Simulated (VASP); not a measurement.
# KRb (Pm-3m) in VASP: notebook

KRb is run at these levels: PBE; tasks: relaxation of cell and atoms, single point.

Program: VASP 6.6.1. These are calculated values, not measurements. Logs are shortened: lines on timing, memory, paths and dates and some standing lists are left out, and cuts for length are marked.

## Step 1: The cell of the first run

The structure is cubic, space group Pm-3m (No. 221). The conventional cell has a = 4.438 Å, b = 4.438 Å, c = 4.438 Å, α = 90.00°, β = 90.00°, γ = 90.00°. Within 5.0 Å of K (site symmetry m-3m) lie 8 Rb at 3.84 Å and 6 K at 4.44 Å. Within 5.0 Å of Rb (site symmetry m-3m) lie 8 K at 3.84 Å and 6 Rb at 4.44 Å.

The cell was generated, and may not be a known phase.

## Step 2: Relaxation of cell and atoms, PBE

INCAR

```
PREC = Accurate
ENCUT = 500
EDIFF = 1E-7
ISMEAR = 0
SIGMA = 0.2
LREAL = F
LASPH = T
NELM = 120
ALGO = Normal
ISIF = 3
LWAVE = F
LCHARG = F
GGA = PE
IBRION = 2
NSW = 36
EDIFFG = -0.08
GGA_COMPAT = F
NELMIN = 4
```

KPOINTS

```
regular mesh
0
Gamma
  5 5 5
```

POSCAR

```
KRb
1.0
    4.4376193700      0.0000000000      0.0000000000
    0.0000000000      4.4376193700      0.0000000000
    0.0000000000      0.0000000000      4.4376193700
K Rb
1 1
Direct
    0.5000000000      0.5000000000      0.5000000000
    0.0000000000      0.0000000000      0.0000000000
```

Potentials or basis: VASP PAW PBE potentials, release 64 (K_sv, Rb_sv).

On the command line:

```
> cat potpaw_PBE.64/K_sv/POTCAR potpaw_PBE.64/Rb_sv/POTCAR > POTCAR
> mpirun -np 1 vasp_std > vasp.out
```

OUTCAR:

```text
PREC = Accurate
   ENCUT = 500
   EDIFF = 1E-7
   ISMEAR = 0
   LREAL = F
   LASPH = T
   NELM = 120
   ISIF = 3
   GGA = PE
   IBRION = 2
   NSW = 36
   EDIFFG = -0.08
   NELMIN = 4

 ion  position               nearest neighbor table
   1  0.500  0.500  0.500-   2 3.84   2 3.84   2 3.84   2 3.84   2 3.84   2 3.84   2 3.84   2 3.84

   2  0.000  0.000  0.000-   1 3.84   1 3.84   1 3.84   1 3.84   1 3.84   1 3.84   1 3.84   1 3.84

  LATTYP: Found a simple cubic cell.
 ALAT       =     4.4376193700

  Lattice vectors:

 A1 = (   4.4376193700,   0.0000000000,   0.0000000000)
 A2 = (   0.0000000000,   4.4376193700,   0.0000000000)
 A3 = (   0.0000000000,   0.0000000000,   4.4376193700)

Analysis of symmetry for initial positions (statically):
=====================================================================
 Subroutine PRICEL returns:
 Original cell was already a primitive cell.

 Routine SETGRP: Setting up the symmetry group for a
 simple cubic supercell.

 Subroutine GETGRP returns: Found 48 space group operations
 (whereof 48 operations were pure point group operations)
 out of a pool of 48 trial point group operations.

The static configuration has the point symmetry O_h .

Analysis of symmetry for dynamics (positions and initial velocities):
=====================================================================
 Subroutine PRICEL returns:
 Original cell was already a primitive cell.

 Routine SETGRP: Setting up the symmetry group for a
 simple cubic supercell.

 Subroutine GETGRP returns: Found 48 space group operations
 (whereof 48 operations were pure point group operations)
 out of a pool of 48 trial point group operations.

The dynamic configuration has the point symmetry O_h .

 Subroutine INISYM returns: Found 48 space group operations
 (whereof 48 operations are pure point group operations),
 and found     1 'primitive' translations

----------------------------------------------------------------------------------------

                                     Primitive cell

  volume of cell :      87.3877

  direct lattice vectors                    reciprocal lattice vectors
     4.437619370  0.000000000  0.000000000     0.225346051  0.000000000  0.000000000
     0.000000000  4.437619370  0.000000000     0.000000000  0.225346051  0.000000000
     0.000000000  0.000000000  4.437619370     0.000000000  0.000000000  0.225346051

  length of vectors
     4.437619370  4.437619370  4.437619370     0.225346051  0.225346051  0.225346051

  position of ions in fractional coordinates (direct lattice)
     0.500000000  0.500000000  0.500000000
     0.000000000  0.000000000  0.000000000

  ion indices of the primitive-cell ions
   primitive index   ion index
                 1           1
                 2           2

----------------------------------------------------------------------------------------

 KPOINTS: regular mesh

Automatic generation of k-mesh.
 Grid dimensions read from file:
 generate k-points for:    5    5    5

 Generating k-lattice:

  Cartesian coordinates                     Fractional coordinates (reciprocal lattice)
     0.045069210  0.000000000  0.000000000     0.200000000  0.000000000  0.000000000
     0.000000000  0.045069210  0.000000000     0.000000000  0.200000000  0.000000000
     0.000000000  0.000000000  0.045069210     0.000000000  0.000000000  0.200000000

  Length of vectors
     0.045069210  0.045069210  0.045069210

  Shift w.r.t. Gamma in fractional coordinates (k-lattice)
     0.000000000  0.000000000  0.000000000

 Subroutine IBZKPT returns following result:
 ===========================================

 Found     10 irreducible k-points:

 Following reciprocal coordinates:
            Coordinates               Weight
  0.000000  0.000000  0.000000      1.000000
  0.200000  0.000000  0.000000      6.000000
  0.400000  0.000000  0.000000      6.000000
  0.200000  0.200000  0.000000     12.000000
  0.400000  0.200000  0.000000     24.000000
  0.400000  0.400000  0.000000     12.000000
  0.200000  0.200000  0.200000      8.000000
  0.400000  0.200000  0.200000     24.000000
  0.400000  0.400000  0.200000     24.000000
  0.400000  0.400000  0.400000      8.000000
   k-points           NKPTS =     10   k-points in BZ     NKDIM =     10   number of bands    NBANDS=     13
   number of dos      NEDOS =    301   number of ions     NIONS =      2
   total plane-waves  NPLWV =  32768
   dimension x,y,z NGX =    32 NGY =   32 NGZ =   32
   dimension x,y,z NGXF=    64 NGYF=   64 NGZF=   64
   ions per type =               1   1
   NGX,Y,Z   is equivalent  to a cutoff of  11.99, 11.99, 11.99 a.u.
   NGXF,Y,Z  is equivalent  to a cutoff of  23.98, 23.98, 23.98 a.u.
 SYSTEM =  unknown system
   PREC   = accura    normal or accurate (medium, high low for compatibility)
   ISTART =      0    job   : 0-new  1-cont  2-samecut
   ICHARG =      2    charge: 1-file 2-atom 10-const
   ISPIN  =      1    spin polarized calculation?
   LNONCOLLINEAR =      F non collinear calculations
   LSORBIT =      F    spin-orbit coupling
   LASPH  =      T    aspherical Exc in radial PAW
   ENCUT  =  500.0 eV  36.75 Ry    6.06 a.u.   8.09  8.09  8.09*2*pi/ulx,y,z
   NELM   =    120;   NELMIN=  4; NELMDL= -5     # of ELM steps
   EDIFF  = 0.1E-06   stopping-criterion for ELM
   LREAL  =      F    real-space projection
   EDIFFG = -.8E-01   stopping-criterion for IOM
   NSW    =     36    number of steps for IOM
   IBRION =      2    ionic relax: 0-MD 1-quasi-New 2-CG
   NFREE  =      1    steps in history (QN), initial steepest desc. (CG)
   ISIF   =      3    stress and relaxation
   ISYM   =      2    0-nonsym 1-usesym 2-fastsym
   POTIM  = 0.5000    time-step for ionic-motion
   TEBEG  =    0.0;   TEEND  =   0.0 temperature during run
   PSTRESS=    0.0 pullay stress
   NELECT =      18.0000    total number of electrons
   NUPDOWN=      -1.0000    fix difference up-down
   EMIN   =  10.00;   EMAX   =-10.00  energy-range for DOS
   EFERMI =   0.00;   METHOD = LEGACY
   ISMEAR =     0;   SIGMA  =   0.20  broadening in eV -4-tet -1-fermi 0-gaus
   EFERMI_NEDOS =   21; number of points for ismear=-14 and -15
   IALGO  =     38    algorithm
   IMIX   =      4    mixing-type and parameters
     AMIX     =   0.40;   BMIX     =  1.00
     AMIX_MAG =   1.60;   BMIX_MAG =  1.00
  volume/ion in A,a.u.               =      43.69       294.86
  Fermi-wavevector in a.u.,A,eV,Ry     =   0.966827  1.827039 12.718117  0.934755
  Thomas-Fermi vector in A             =   2.096662
   LORBIT       =      0    0 simple, 1 ext, 2 COOP (PROOUT), +10 PAW based schemes
   GGA     = PE    functional components
   LHFCALC =     F    Hartree Fock is set to
   AEXX    =    0.0000 exact exchange contribution
   IVDW    =     0    specifies the selected vdW correction
   LEPSILON=     F    determine dielectric tensor
   LRPA    =     F    only Hartree local field effects (RPA)
 conjugate gradient relaxation of ions
 non-spin polarized calculation
 Gauss-broadening in eV      SIGMA  =   0.20
  energy-cutoff  :      500.00
  volume of cell :       87.39
 maximum number of plane-waves:      2241
   NGX = 17   NGY = 17   NGZ = 17

--------------------------------------- Ionic step        1  -------------------------------------------

 number of electron      17.9999998 magnetization

 Free energy of the ion-electron system (eV)
  ---------------------------------------------------
  ext. energy  EPLUGINS =         0.00000000
  ---------------------------------------------------
  free energy    TOTEN  =        -1.04952219 eV

  energy without entropy =       -1.00640395  energy(sigma->0) =       -1.02796307

------------------------ aborting loop because EDIFF is reached ----------------------------------------

  FORCE on cell =-STRESS in cart. coord.  units (eV):
  Direction    XX          YY          ZZ          XY          YZ          ZX
  --------------------------------------------------------------------------------------
  -------------------------------------------------------------------------------------
  Total        3.3865935      3.3865935      3.3865935      0.0000000      0.0000000     -0.0000000
  in kB       62.0902648     62.0902648     62.0902648      0.0000000      0.0000000     -0.0000000
  external PRESSURE =      62.0902648 kB  Pullay stress =       0.0000000 kB

 VOLUME and BASIS-vectors are now :
 -----------------------------------------------------------------------------
  energy-cutoff  :      500.00
  volume of cell :       87.39
      direct lattice vectors                 reciprocal lattice vectors
     4.437619370  0.000000000  0.000000000     0.225346051  0.000000000  0.000000000
     0.000000000  4.437619370  0.000000000     0.000000000  0.225346051  0.000000000
     0.000000000  0.000000000  4.437619370     0.000000000  0.000000000  0.225346051
[... 73 lines left out ...]
 POSITION                                       TOTAL-FORCE (eV/Angst)
 -----------------------------------------------------------------------------------
      2.60387      2.60387      2.60387         0.000000      0.000000      0.000000
      0.00000      0.00000      0.00000        -0.000000      0.000000      0.000000
 -----------------------------------------------------------------------------------
    total drift:                                0.000000      0.000000     -0.000000

  FREE ENERGIE OF THE ION-ELECTRON SYSTEM (eV)
  ---------------------------------------------------
  free  energy   TOTEN  =        -1.9307295572 eV

  energy  without entropy=       -1.8901980016  energy(sigma->0) =       -1.91046378

--------------------------------------- Ionic step        4  -------------------------------------------

 number of electron      18.0000005 magnetization

 Free energy of the ion-electron system (eV)
  ---------------------------------------------------
  ext. energy  EPLUGINS =         0.00000000
  ---------------------------------------------------
  free energy    TOTEN  =        -1.96602560 eV

  energy without entropy =       -1.92399471  energy(sigma->0) =       -1.94501015

 E-fermi :   0.0786     XC(G=0):  -5.6724

 val. band max:       -0.0367249130   @ k =   0.4000   0.0000   0.0000
 cond. band min:       0.1522628592   @ k =   0.4000   0.2000   0.0000
 fundamental gap:      0.1889877721
 Fermi energy:         0.0786020685

 k-point     1 :       0.0000    0.0000    0.0000
  band No.  band energies     occupation
      1     -32.1307      2.00000
      2     -28.7258      2.00000
      3     -15.6094      2.00000
      4     -15.6094      2.00000
      5     -15.6094      2.00000
      6     -12.8074      2.00000
      7     -12.8074      2.00000
      8     -12.8074      2.00000
      9      -2.0596      2.00000
     10       1.4811      0.00000
     11       1.4811      0.00000
     12       4.0032      0.00000
     13       4.0954      0.00000

 k-point     2 :       0.2000    0.0000    0.0000
  band No.  band energies     occupation
      1     -32.1306      2.00000
      2     -28.7257      2.00000
      3     -15.6122      2.00000
      4     -15.6091      2.00000
      5     -15.6091      2.00000
      6     -12.8171      2.00000
      7     -12.8069      2.00000
      8     -12.8069      2.00000
      9      -1.8083      2.00000
     10       1.0518      0.00000
     11       1.6703      0.00000
[... 150 lines left out ...]
 POSITION                                       TOTAL-FORCE (eV/Angst)
 -----------------------------------------------------------------------------------
      2.69480      2.69480      2.69480         0.000000      0.000000      0.000000
      0.00000      0.00000      0.00000        -0.000000      0.000000      0.000000
 -----------------------------------------------------------------------------------
    total drift:                                0.000000      0.000000     -0.000000

  FREE ENERGIE OF THE ION-ELECTRON SYSTEM (eV)
  ---------------------------------------------------
  free  energy   TOTEN  =        -1.9660255996 eV

  energy  without entropy=       -1.9239947052  energy(sigma->0) =       -1.94501015

 reached required accuracy - stopping structural energy minimisation
```

Wall time 35 s (1 thread of Intel Xeon 8481C, shared host); peak memory 0.18 GiB.

Results:

```yaml
Free_energy: -1.9660 eV
Relaxed_volume: 78.28 Å³/atom
Relaxed_cell: a = 5.390 Å, b = 5.390 Å, c = 5.390 Å, α = 90.00°, β = 90.00°, γ = 90.00°
Space_group_after_relaxing_to_0.1_Å: Pm-3m (No. 221)
Energy_gained_by_relaxing: 458.3 meV/atom
Ionic_steps: 4
Pressure_after_relaxing: 0.1 GPa
Band_gap_on_the_k_mesh: zero (bands 9 and 10 overlap by 0.56 eV)
```

Step by step:
```tsv
step	energy change (eV)	largest force (eV/Å)	pressure (GPa)	volume (Å³)
1	0.0000	0.0000	6.21	87.39
2	-0.6026	0.0000	2.60	110.60
3	-0.8812	0.0000	0.63	141.24
4	-0.9165	0.0000	0.15	156.56
```

Final structure:
```
K Rb
1.0
     5.38960    0.00000    0.00000
     0.00000    5.38960    0.00000
     0.00000    0.00000    5.38960
K Rb
1 1
Direct
  0.50000 0.50000 0.50000
  0.00000 0.00000 0.00000
```

Caveat: the volume moved by over 15 % at a fixed basis, so the end points are rough.

## Step 3: Single point, PBE

This run uses another cell than the first one, of 82.21 Å³/atom.

INCAR

```
SYSTEM = KRb
PREC = Accurate
ENCUT = 500
EDIFF = 1E-6
ISMEAR = 0
SIGMA = 0.1
LREAL = .False.
LASPH = .True.
NELM = 120
ALGO = Normal
ISIF = 2
LWAVE = .False.
LCHARG = .True.
GGA = PE
LELF = .True.
LVHAR = .True.
NBANDS = 16
GGA_COMPAT = .False.
```

KPOINTS

```
Automatic mesh
0
Gamma
  8 8 8
  0 0 0
```

POSCAR

```
KRb
1.0
    5.4783974424      0.0000000000      0.0000000000
    0.0000000000      5.4783974424      0.0000000000
    0.0000000000      0.0000000000      5.4783974424
K Rb
1 1
Direct
    0.5000000000      0.5000000000      0.5000000000
    0.0000000000      0.0000000000      0.0000000000
```

Potentials or basis: VASP PAW PBE potentials, release 64 (K_sv, Rb_sv).

On the command line:

```
> cat potpaw_PBE.64/K_sv/POTCAR potpaw_PBE.64/Rb_sv/POTCAR > POTCAR
> mpirun -np 1 vasp_std > vasp.out
```

Wall time 38 s (1 thread of Intel Xeon 8481C, shared host); peak memory 0.27 GiB.

The run converged. Its results:

```
Free energy            : -1.9796 eV
Pressure               : 0.0 GPa
Band gap on the k mesh : zero (bands 9 and 10 overlap by 1.78 eV)
```

Levels at points of the mesh, in eV from the Fermi level:
```
           k point  band 6  band 7  band 8  band 9  band 10  band 11  band 12  band 13
(0.00, 0.00, 0.00)  -12.93  -12.93  -12.93   -2.09     1.41     1.41     3.31     3.31
(0.50, 0.00, 0.00)  -12.96  -12.93  -12.93   -0.71    -0.65     2.44     2.65     3.05
(0.50, 0.50, 0.00)  -12.95  -12.95  -12.93    0.19     0.41     0.71     0.71     2.83
(0.50, 0.50, 0.50)  -12.95  -12.95  -12.95    1.13     1.13     1.13     1.57     1.57
```

## Step 4: Single point, PBE

This run uses another cell than the first one, of 74.58 Å³/atom.

INCAR

```
PREC = Accurate ; ENCUT = 500
EDIFF = 1E-6 ; ISMEAR = 0
SIGMA = 0.2 ; LREAL = F
LASPH = T ; NELM = 120
ALGO = Normal ; ISIF = 2
LWAVE = F ; LCHARG = T
GGA = PE ; LELF = T
LVHAR = T ; NBANDS = 16
GGA_COMPAT = F
```

KPOINTS

```
regular mesh
0
Gamma
  5 5 5
```

POSCAR

```
KRb
1.0
    5.3032641666      0.0000000000      0.0000000000
    0.0000000000      5.3032641666      0.0000000000
    0.0000000000      0.0000000000      5.3032641666
K Rb
1 1
Direct
    0.5000000000      0.5000000000      0.5000000000
    0.0000000000      0.0000000000      0.0000000000
```

On the command line:

```
> cat potpaw_PBE.64/K_sv/POTCAR potpaw_PBE.64/Rb_sv/POTCAR > POTCAR
> mpirun -np 1 vasp_std > vasp.out
```

Wall time 25 s (1 thread of Intel Xeon 8481C, shared host); peak memory 0.24 GiB.

Results (log left out):

| Item | Value |
| --- | --- |
| Free energy | -1.9616 eV |
| Pressure | 0.4 GPa |
| Band gap on the k mesh | zero (bands 9 and 10 overlap by 0.57 eV) |

Levels at points of the mesh, in eV from the Fermi level:
```csv
k point,band 6,band 7,band 8,band 9,band 10,band 11,band 12,band 13
"(0.00, 0.00, 0.00)",-12.87,-12.87,-12.87,-2.21,1.37,1.37,3.59,3.59
```

## Step 5: Overview

```csv
task,cell,k mesh,smearing,gap on the mesh (eV),pressure (GPa)
relaxation of cell and atoms,"relaxed from a = 4.438 Å, 2 atoms",5 × 5 × 5,gaussian 0.2 eV,none,0.1
single point,"a = 5.478 Å, 2 atoms",8 × 8 × 8,gaussian 0.1 eV,none,0.0
single point,"a = 5.303 Å, 2 atoms",5 × 5 × 5,gaussian 0.2 eV,none,0.4
```

Alike in all rows: level PBE; potentials or basis VASP PAW PBE potentials, release 64 (K_sv, Rb_sv); no spin polarisation; cutoff (eV) 500.

Caveats: the volume moved by over 15 % at a fixed basis, so the end points are rough (at least some runs).

Absolute energies hang on the potentials; compare differences alone.

The gap in the log of VASP goes by the Fermi energy; the results here count the filled bands.